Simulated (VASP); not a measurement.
# Al24H3NO36 in VASP: further runs

The runs below take Al24H3NO36 through single point, with RPBE, PBE+D3(BJ).

Everything below comes from runs of VASP 6.6.1. Logs are shortened: lines on timing, memory, paths and dates and some standing lists are left out, and cuts for length are marked.

## Step 1: The cell of the first run

The cell holds a slab with vacuum, 64 atoms: a = 9.518 Å, b = 9.518 Å, c = 21.506 Å, α = 90.00°, β = 90.00°, γ = 120.00°.

## Step 2: Single point, RPBE

INCAR reads:

```
ALGO = Normal
EDIFF = 1E-6
ENCUT = 520
GGA = RP
GGA_COMPAT = F
ISIF = 2
ISMEAR = 0
LASPH = T
LCHARG = T
LELF = T
LREAL = Auto
LVHAR = T
LWAVE = F
NBANDS = 186
NELM = 120
NELMDL = -8
PREC = Accurate
SIGMA = 0.03
```

KPOINTS reads:

```
k-points
0
Gamma
  1 1 1
```

POSCAR reads:

```
Al24H3NO36
1.0
    9.5180000000      0.0000000000      0.0000000000
   -4.7590000000      8.2428300000      0.0000000000
    0.0000000000      0.0000000000     21.5063460000
Al O N H
24 36 1 3
Direct
    0.0000000000      0.0000000000      0.2169200000
    0.3363632300      0.1646241100      0.3004428300
   -0.0053369300     -0.0027897000      0.3520695500
    0.3333330000      0.1666670000      0.1162450000
    0.1666670000      0.3333330000      0.1941760000
    0.1658741400      0.3372564500      0.3161221300
    0.0000000000      0.5000000000      0.2169200000
    0.3341704500      0.6651895600      0.3056850200
   -0.0025260900      0.5006444600      0.3628814800
    0.3333330000      0.6666670000      0.1162450000
    0.1666670000      0.8333330000      0.1941760000
    0.1658130000      0.8332923100      0.3180777500
    0.5000000000      0.0000000000      0.2169200000
    0.8320745800      0.1678413500      0.3059378800
    0.5006236900      0.0006181700      0.3630880700
    0.8333330000      0.1666670000      0.1162450000
    0.6666670000      0.3333330000      0.1941760000
    0.6634850300      0.3354883500      0.3174307600
    0.5000000000      0.5000000000      0.2169200000
    0.8266214500      0.6633705600      0.3053629400
    0.5172330900      0.5191613000      0.3922817400
    0.8333330000      0.6666670000      0.1162450000
    0.6666670000      0.8333330000      0.1941760000
    0.6619231000      0.8283801800      0.3173203800
    0.1531200000      0.0000000000      0.1552100000
    0.0000000000      0.1531200000      0.1552100000
    0.3468800000      0.3468800000      0.1552100000
    0.4913801200      0.1742062500      0.3580187700
    0.3322995800      0.3286123000      0.3618122800
    0.1812732400      0.0117639300      0.3574627300
    0.0098223900      0.3343129400      0.2581509100
    0.1660035400      0.1765307300      0.2592129100
    0.3202806000      0.4847419700      0.2581801600
    0.1531200000      0.5000000000      0.1552100000
    0.0000000000      0.6531200000      0.1552100000
    0.3468800000      0.8468800000      0.1552100000
    0.4921524200      0.6694613500      0.3569931700
    0.3245914900      0.8207509900      0.3590657900
    0.1779863400      0.5049554000      0.3592404300
    0.0100523300      0.8373981800      0.2599614800
    0.1642979200      0.6765639500      0.2586103000
    0.3219919400      0.9867864000      0.2572490100
    0.6531200000      0.0000000000      0.1552100000
    0.5000000000      0.1531200000      0.1552100000
    0.8468800000      0.3468800000      0.1552100000
    0.9989164900      0.1780287800      0.3588696400
    0.8218795400      0.3199676900      0.3591704300
    0.6800777400      0.0041171300      0.3589052400
    0.5096492800      0.3320485600      0.2566476600
    0.6641746500      0.1758706300      0.2585491300
    0.8228328400      0.4887026500      0.2581218800
    0.6531200000      0.5000000000      0.1552100000
    0.5000000000      0.6531200000      0.1552100000
    0.8468800000      0.8468800000      0.1552100000
    0.9933795700      0.6764504900      0.3592493500
    0.8202263000      0.8165518800      0.3591582200
    0.6736184600      0.5045007800      0.3568241500
    0.5112641100      0.8353419700      0.2581100800
    0.6666157500      0.6799636700      0.2558568800
    0.8283429300      0.9913857700      0.2603233100
    0.4932672300      0.4877771700      0.4755784100
    0.2922352100      0.2584419400      0.3983697600
    0.4466742400      0.5443542400      0.5013765900
    0.5812730600      0.4836436300      0.5008727000
```

Potentials or basis: VASP PAW PBE potentials, release 64 (Al, O, N, H).

Started as:

```bash
> cat potpaw_PBE.64/Al/POTCAR potpaw_PBE.64/O/POTCAR potpaw_PBE.64/N/POTCAR potpaw_PBE.64/H/POTCAR > POTCAR
> mpirun -np 1 vasp_gam > vasp.out
```

OUTCAR:

```text
EDIFF = 1E-6
   ENCUT = 520
   GGA = RP
   ISIF = 2
   ISMEAR = 0
   LASPH = T
   LREAL = Auto
   NELM = 120
   NELMDL = -8
   PREC = Accurate

 ion  position               nearest neighbor table
   1  0.000  0.000  0.217-  40 1.85  60 1.85  32 1.87  25 1.97  54 1.97  26 1.97  23 2.79   5 2.79
                            11 2.79   3 2.91   2 3.30  20 3.36
   2  0.336  0.165  0.300-  42 1.87  49 1.88  28 1.89  32 1.90  30 1.91  29 2.06  18 2.72  12 2.76
                             6 2.85  15 3.02   3 3.03  13 3.25  19 3.30   1 3.30
   3  0.995  0.997  0.352-  56 1.70  46 1.71  30 1.72  60 2.51  40 2.55  32 2.60  24 2.84  12 2.86
                             1 2.91   6 2.91  14 2.92  20 2.93   2 3.03
   4  0.333  0.167  0.116-  27 1.85  25 1.85  44 1.85   5 3.22  17 3.22  11 3.22
   5  0.167  0.333  0.194-  27 1.85  26 1.85  34 1.85  33 2.00  31 2.03  32 2.04   6 2.62  19 2.79
                             1 2.79   7 2.79   4 3.22  16 3.22  10 3.22
   6  0.166  0.337  0.316-  39 1.80  46 1.81  29 1.90  33 1.90  31 1.93  32 1.96   5 2.62   8 2.71
                            14 2.76   2 2.85   3 2.91   9 2.91  21 3.33
   7  0.000  0.500  0.217-  31 1.85  41 1.86  51 1.86  34 1.97  45 1.97  35 1.97  17 2.79  11 2.79
                             5 2.79   9 3.14  14 3.34   8 3.35
   8  0.334  0.665  0.306-  37 1.85  39 1.90  38 1.91  58 1.94  33 1.95  41 1.96   6 2.71  24 2.71
                            12 2.79  15 3.03   9 3.04  21 3.30  19 3.33   7 3.35  13 3.36
   9  0.997  0.501  0.363-  55 1.69  47 1.70  39 1.70  12 2.91   6 2.91  18 2.92  14 3.00  20 3.02
                             8 3.04   7 3.14
  10  0.333  0.667  0.116-  36 1.85  34 1.85  53 1.85  11 3.22  23 3.22   5 3.22
  11  0.167  0.833  0.194-  36 1.85  35 1.85  25 1.85  42 2.00  41 2.03  40 2.07  12 2.66  13 2.79
                             7 2.79   1 2.79  10 3.22  22 3.22   4 3.22
  12  0.166  0.833  0.318-  38 1.80  55 1.80  30 1.84  40 1.95  41 1.96  42 1.97  11 2.66   2 2.76
                             8 2.79  20 2.81   3 2.86   9 2.91  15 2.92
  13  0.500  0.000  0.217-  58 1.85  42 1.85  50 1.85  43 1.97  36 1.97  44 1.97  11 2.79  17 2.79
                            23 2.79  15 3.14   2 3.25  14 3.34   8 3.36
  14  0.832  0.168  0.306-  47 1.89  48 1.89  46 1.92  50 1.93  60 1.93  31 1.94   6 2.76  18 2.78
                            24 2.81   3 2.92  15 3.00   9 3.00  13 3.34   7 3.34
  15  0.501  0.001  0.363-  48 1.69  38 1.70  28 1.70  24 2.92  12 2.92  18 2.93  14 3.00   2 3.02
                             8 3.03  13 3.14
  16  0.833  0.167  0.116-  45 1.85  43 1.85  26 1.85  17 3.22   5 3.22  23 3.22
  17  0.667  0.333  0.194-  45 1.85  44 1.85  52 1.85  49 2.01  51 2.02  50 2.03  18 2.65   7 2.79
                            13 2.79  19 2.79  16 3.22   4 3.22  22 3.22
  18  0.663  0.335  0.317-  57 1.78  28 1.81  47 1.82  49 1.95  51 1.96  50 1.98  17 2.65  20 2.72
[... 38 lines left out ...]
  51  0.823  0.489  0.258-   7 1.86  20 1.93  18 1.96  17 2.02
  52  0.653  0.500  0.155-  22 1.85  17 1.85  19 1.97
  53  0.500  0.653  0.155-  10 1.85  23 1.85  19 1.97
  54  0.847  0.847  0.155-  22 1.85  23 1.85   1 1.97
  55  0.993  0.676  0.359-   9 1.69  12 1.80  20 1.92
  56  0.820  0.817  0.359-   3 1.70  24 1.81  20 1.89
  57  0.674  0.505  0.357-  21 1.74  18 1.78  20 1.85
  58  0.511  0.835  0.258-  13 1.85  24 1.94   8 1.94  23 2.03
  59  0.667  0.680  0.256-  19 1.85  20 1.93  24 1.95  23 1.97
  60  0.828  0.991  0.260-   1 1.85  14 1.93  24 1.99  23 2.08   3 2.51
  61  0.493  0.488  0.476-  64 1.02  63 1.02  21 1.81
  62  0.292  0.258  0.398-  29 0.98
  63  0.447  0.544  0.501-  61 1.02
  64  0.581  0.484  0.501-  61 1.02

  LATTYP: Found a hexagonal cell.
 ALAT       =     9.5180000000
 C/A-ratio  =     2.2595446522

  Lattice vectors:

 A1 = (   9.5180000000,   0.0000000000,   0.0000000000)
 A2 = (  -4.7590000000,   8.2428300000,   0.0000000000)
 A3 = (   0.0000000000,   0.0000000000,  21.5063460000)

Analysis of symmetry for initial positions (statically):
=====================================================================
 Subroutine PRICEL returns:
 Original cell was already a primitive cell.

 Routine SETGRP: Setting up the symmetry group for a
 hexagonal supercell.

 Subroutine GETGRP returns: Found  1 space group operations
 (whereof  1 operations were pure point group operations)
 out of a pool of 24 trial point group operations.

The static configuration has the point symmetry C_1 .
[... 177 lines left out ...]
     0.105064089  0.060658779  0.000000000     1.000000000 -0.000000000  0.000000000
     0.000000000  0.121317557  0.000000000     0.000000000  1.000000000  0.000000000
     0.000000000  0.000000000  0.046497903     0.000000000  0.000000000  1.000000000

  Length of vectors
     0.121317559  0.121317557  0.046497903

  Shift w.r.t. Gamma in fractional coordinates (k-lattice)
     0.000000000  0.000000000  0.000000000

 Subroutine IBZKPT returns following result:
 ===========================================

 Found      1 irreducible k-points:

 Following reciprocal coordinates:
            Coordinates               Weight
  0.000000  0.000000  0.000000      1.000000
   k-points           NKPTS =      1   k-points in BZ     NKDIM =      1   number of bands    NBANDS=    186
   number of dos      NEDOS =    301   number of ions     NIONS =     64
   total plane-waves  NPLWV = 829440
   dimension x,y,z NGX =    72 NGY =   72 NGZ =  160
   dimension x,y,z NGXF=   144 NGYF=  144 NGZF=  320
   ions per type =              24  36   1   3
   NGX,Y,Z   is equivalent  to a cutoff of  12.58, 12.58, 12.37 a.u.
   NGXF,Y,Z  is equivalent  to a cutoff of  25.15, 25.15, 24.74 a.u.
 SYSTEM =  unknown system
   PREC   = accura    normal or accurate (medium, high low for compatibility)
   ISTART =      0    job   : 0-new  1-cont  2-samecut
   ICHARG =      2    charge: 1-file 2-atom 10-const
   ISPIN  =      1    spin polarized calculation?
   LNONCOLLINEAR =      F non collinear calculations
   LSORBIT =      F    spin-orbit coupling
   LASPH  =      T    aspherical Exc in radial PAW
   ENCUT  =  520.0 eV  38.22 Ry    6.18 a.u.  17.70 17.70 39.99*2*pi/ulx,y,z
   NELM   =    120;   NELMIN=  2; NELMDL= -8     # of ELM steps
   EDIFF  = 0.1E-05   stopping-criterion for ELM
   LREAL  =      T    real-space projection
   EDIFFG = 0.1E-04   stopping-criterion for IOM
   NSW    =      0    number of steps for IOM
   IBRION =     -1    ionic relax: 0-MD 1-quasi-New 2-CG
   NFREE  =      0    steps in history (QN), initial steepest desc. (CG)
   ISIF   =      2    stress and relaxation
   ISYM   =      2    0-nonsym 1-usesym 2-fastsym
   POTIM  = 0.5000    time-step for ionic-motion
   TEBEG  =    0.0;   TEEND  =   0.0 temperature during run
   PSTRESS=    0.0 pullay stress
   NELECT =     296.0000    total number of electrons
   NUPDOWN=      -1.0000    fix difference up-down
   EMIN   =  10.00;   EMAX   =-10.00  energy-range for DOS
   EFERMI =   0.00;   METHOD = LEGACY
   ISMEAR =     0;   SIGMA  =   0.03  broadening in eV -4-tet -1-fermi 0-gaus
   EFERMI_NEDOS =   21; number of points for ismear=-14 and -15
   IALGO  =     38    algorithm
   IMIX   =      4    mixing-type and parameters
     AMIX     =   0.40;   BMIX     =  1.00
     AMIX_MAG =   1.60;   BMIX_MAG =  1.00
  volume/ion in A,a.u.               =      26.36       177.91
  Fermi-wavevector in a.u.,A,eV,Ry     =   0.916451  1.731841 11.427290  0.839882
  Thomas-Fermi vector in A             =   2.041308
   LORBIT       =      0    0 simple, 1 ext, 2 COOP (PROOUT), +10 PAW based schemes
   GGA     = RP    functional components
   LHFCALC =     F    Hartree Fock is set to
   AEXX    =    0.0000 exact exchange contribution
   IVDW    =     0    specifies the selected vdW correction
   LEPSILON=     F    determine dielectric tensor
   LRPA    =     F    only Hartree local field effects (RPA)
 non-spin polarized calculation
 Gauss-broadening in eV      SIGMA  =   0.03
  energy-cutoff  :      520.00
  volume of cell :     1687.29
 maximum number of plane-waves:     22759
 NGX is ok and might be reduce to    70
   NGX = 35   NGY = 35   NGZ = 79

 number of electron     295.9999985 magnetization

 Free energy of the ion-electron system (eV)
  ---------------------------------------------------
  ext. energy  EPLUGINS =         0.00000000
  ---------------------------------------------------
  free energy    TOTEN  =      -422.43848667 eV

  energy without entropy =     -422.43835639  energy(sigma->0) =     -422.43842153

 E-fermi :  -0.6203     XC(G=0):  -4.4682

 val. band max:       -0.6910284895   @ k =   0.0000   0.0000   0.0000
 cond. band min:      -0.5495495008   @ k =   0.0000   0.0000   0.0000
 fundamental gap:      0.1414789886
 Fermi energy:        -0.6202889955

 k-point     1 :       0.0000    0.0000    0.0000
  band No.  band energies     occupation
      1     -21.2503      2.00000
      2     -20.4067      2.00000
      3     -19.7009      2.00000
      4     -19.6556      2.00000
      5     -19.5956      2.00000
      6     -19.4024      2.00000
[... 152 lines left out ...]
    159       4.2383      0.00000
    160       4.4669      0.00000
 [bands above 160 left out]

------------------------ aborting loop because EDIFF is reached ----------------------------------------

  FORCE on cell =-STRESS in cart. coord.  units (eV):
  Direction    XX          YY          ZZ          XY          YZ          ZX
  --------------------------------------------------------------------------------------
  -------------------------------------------------------------------------------------
  Total       49.0843111     50.6846241    -20.0327441      0.3926648      0.0565966     -0.0065631
  in kB       46.6084446     48.1280361    -19.0222705      0.3728584      0.0537418     -0.0062320
  external PRESSURE =      25.2380701 kB  Pullay stress =       0.0000000 kB

 VOLUME and BASIS-vectors are now :
 -----------------------------------------------------------------------------
  energy-cutoff  :      520.00
  volume of cell :     1687.29
      direct lattice vectors                 reciprocal lattice vectors
     9.518000000  0.000000000  0.000000000     0.105064089  0.060658779  0.000000000
    -4.759000000  8.242830000  0.000000000     0.000000000  0.121317557  0.000000000
     0.000000000  0.000000000 21.506346000     0.000000000  0.000000000  0.046497903

 POSITION                                       TOTAL-FORCE (eV/Angst)
 -----------------------------------------------------------------------------------
      0.00000      0.00000      4.66516        -0.053894      0.005094     -2.842345
      2.41806      1.35697      6.46143         0.000552     -0.003393      0.056507
      4.72148      8.21983      7.57173        -0.002770     -0.009921      0.116011
      2.37950      1.37381      2.50001         0.051459      0.036110      6.234782
      0.00000      2.74761      4.17602        -0.063667      0.175928     -0.809909
     -0.02621      2.77995      6.79863         0.005049     -0.005089      0.066043
[... 56 lines left out ...]
      1.66086      4.48702     10.78278        -0.014946      0.011454      0.051648
      3.23090      3.98659     10.77194         0.034155     -0.001276      0.058531
 -----------------------------------------------------------------------------------
    total drift:                               -0.022218      0.009543     -0.049020

  FREE ENERGIE OF THE ION-ELECTRON SYSTEM (eV)
  ---------------------------------------------------
  free  energy   TOTEN  =      -422.4384866670 eV

  energy  without entropy=     -422.4383563917  energy(sigma->0) =     -422.43842153
```

Wall time 20 min (1 thread of Oxide Virtual Turin-like, shared host); peak memory 1.5 GiB.

What came out:

```
Free energy   : -422.4385 eV
Largest force : 6.278 eV/Å
```

Forces in eV/Å, atoms in the order of the input:
```
Al  -0.054  0.005 -2.842
Al   0.001 -0.003  0.057
Al  -0.003 -0.010  0.116
Al   0.051  0.036  6.235
Al  -0.064  0.176 -0.810
Al   0.005 -0.005  0.066
Al  -0.073  0.058 -2.300
Al  -0.012  0.006  0.052
Al  -0.001 -0.002  0.174
Al   0.013 -0.005  6.278
Al   0.106 -0.098 -0.654
Al  -0.002  0.007  0.077
Al   0.122 -0.044 -2.431
Al   0.003  0.002  0.064
Al   0.002  0.008  0.176
Al  -0.012  0.030  6.267
Al  -0.008 -0.008 -0.603
Al   0.019 -0.013  0.060
Al  -0.046  0.147 -1.798
Al   0.011  0.007  0.050
Al   0.007  0.015  0.130
Al  -0.060 -0.026  6.256
Al   0.038 -0.219 -0.615
Al   0.001  0.023  0.060
O    1.830  0.469 -1.272
O   -1.311  1.380 -1.271
O   -0.567 -1.975 -1.429
O   -0.029  0.037  0.197
O    0.007 -0.019  0.155
O    0.044  0.004  0.207
O   -0.033 -0.015 -0.007
O    0.019 -0.017 -0.010
O    0.015  0.039 -0.011
O    1.863  0.487 -1.396
O   -1.376  1.477 -1.305
O   -0.527 -1.914 -1.433
O   -0.032  0.001  0.146
O   -0.021 -0.056  0.203
O    0.043  0.012  0.204
O   -0.024 -0.020 -0.009
O    0.026 -0.019 -0.002
O    0.009  0.020 -0.009
O    1.983  0.486 -1.303
O   -1.386  1.337 -1.470
O   -0.515 -1.916 -1.409
O   -0.033  0.041  0.225
O   -0.026 -0.054  0.204
O    0.064  0.005  0.205
O   -0.029  0.002 -0.014
O    0.025 -0.016 -0.003
O    0.010  0.032 -0.008
O    1.944  0.504 -1.492
O   -1.486  1.376 -1.502
O   -0.467 -1.764 -1.390
O   -0.041  0.044  0.207
O   -0.015 -0.043  0.222
O    0.009  0.000  0.144
O   -0.028 -0.010 -0.006
O    0.028 -0.024 -0.009
O   -0.004  0.024 -0.009
N   -0.021 -0.013  0.230
H   -0.012  0.001  0.042
H   -0.015  0.011  0.052
H    0.034 -0.001  0.059
```

Levels at points of the mesh, in eV from the Fermi level:
```
           k point  band 146  band 147  band 148  band 149  band 150  band 151
(0.00, 0.00, 0.00)     -0.38     -0.38     -0.07      0.07      0.49      0.51
```

Caveat: the k points lie up to 0.76 Å⁻¹ apart; there is no dipole correction, which matters where the two faces differ; the PAW data sets were made with another functional, which shifts forces and pressure a little.

[end of part 1 of 2]
